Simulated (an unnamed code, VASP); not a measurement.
RuBr2: VASP beside the unnamed code

```xyz
3
Lattice="3.7442 0.0000 0.0000 -1.8721 3.2426 0.0000 0.0000 0.0000 30.2001" Properties=species:S:1:pos:R:3 pbc="T T T"
Ru    0.0000    0.0000    9.0000
Br    0.0000    2.1617   10.3404
Br    1.8721    1.0809    7.6596
```

Alike in both runs: task single point; functional PBE; k mesh 12 × 12 × 1; occupations fermi-dirac, width 0.02 eV; no spin polarisation.

|  | VASP | unnamed code |
| --- | --- | --- |
| version | VASP 6.6.1 | unnamed code |
| potentials or method | VASP PAW PBE potentials, release 64 (Ru_pv, Br) | plane waves, PAW |
| plane-wave cutoff (eV) | 520 | 420 |
| valence electrons in the cell | 28 | 30 |

The unnamed code gave:

* gap on the k mesh at the Fermi level (eV): 1.09
* rms of the force components (eV/Å): 0.049

Task: What did VASP give for the same quantities?

Result: gap on the k mesh at the Fermi level (eV): 1.09; rms of the force components (eV/Å): 0.046.

Atom by atom the forces differ by 0.003 eV/Å (rms over components). VASP's potentials hold 28 valence electrons a cell and the unnamed code's 30, so a difference there can come from the potentials and not from the codes.

Time and hardware:

- unnamed code: 5.8 s of wall time on 2 threads of an AMD EPYC 7R13 (Zen 3), started by `dft run input.yaml --threads 2 --pin off --max-ram 18432MiB --backend cpu --events-out ev --progress --plain --runs-dir out`.

Each run was timed once on a shared host, so it is rough. A run may also have computed things that aren't shown. The unnamed code was a development build.
